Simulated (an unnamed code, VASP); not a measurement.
# Al2InSb3 in VASP and in the unnamed code

```xyz
6
Lattice="-2.2454 2.2454 9.5546 2.2454 -2.2454 9.5546 2.2454 2.2454 -9.5546" Properties=species:S:1:pos:R:3 pbc="T T T"
Al    0.0000    0.0000   12.8017
Al    0.0000    0.0000    6.3075
In    0.0000    0.0000    0.0000
Sb    0.0000    2.2454    1.7371
Sb    2.2454    0.0000    4.7773
Sb    0.0000    2.2454    7.8175
```

Alike in both runs: functional PBE; k mesh 12 × 12 × 12; occupations gaussian, width 0.02 eV; no spin polarisation.

The unnamed code relaxed the structure, and its values are those at the end. VASP's run is a single point on that final structure, the one shown.

|  | VASP | unnamed code |
| --- | --- | --- |
| version | VASP 6.6.1 | unnamed code |
| potentials or method | VASP PAW PBE potentials, release 64 (Al, In_d, Sb) | scalar-relativistic, plane waves, PAW |
| plane-wave cutoff (eV) | 520 | 420 |
| valence electrons in the cell | 34 | 64 |

```tsv
	VASP	unnamed code	unnamed code less VASP
gap on the k mesh at the Fermi level (eV)	0.57	0.56	-0.003
least direct gap on the mesh (eV)	0.57	0.56	-0.003
pressure (GPa)	0.1	0.0	-0.09
rms of the force components (eV/Å)	0.006	0.001	-0.0048
```

VASP's potentials hold 34 valence electrons a cell and the unnamed code's 64, so a difference there can come from the potentials and not from the codes.

Spin-orbit coupling is off throughout.

How long it took:

|  | VASP | unnamed code |
| --- | --- | --- |
| wall time | not given | 13 min |
| run on | 1 core | 1 thread |
| processor | Intel Xeon 6975P-C (Granite Rapids) | Intel Xeon at 2.5 GHz (Skylake/Cascade Lake) |
| launch command | `mpirun -np 1 vasp_std > vasp.out` | `dft run input.yaml --threads 1 --pin off --max-ram 2560MiB --backend cpu --events-out ev --progress --plain --runs-dir out` |

Each time is that of a single run on a shared host, so it is rough. The unnamed code's time covers its whole relaxation, of 4 steps. The unnamed code was a development build. These times show the scale of the cost.
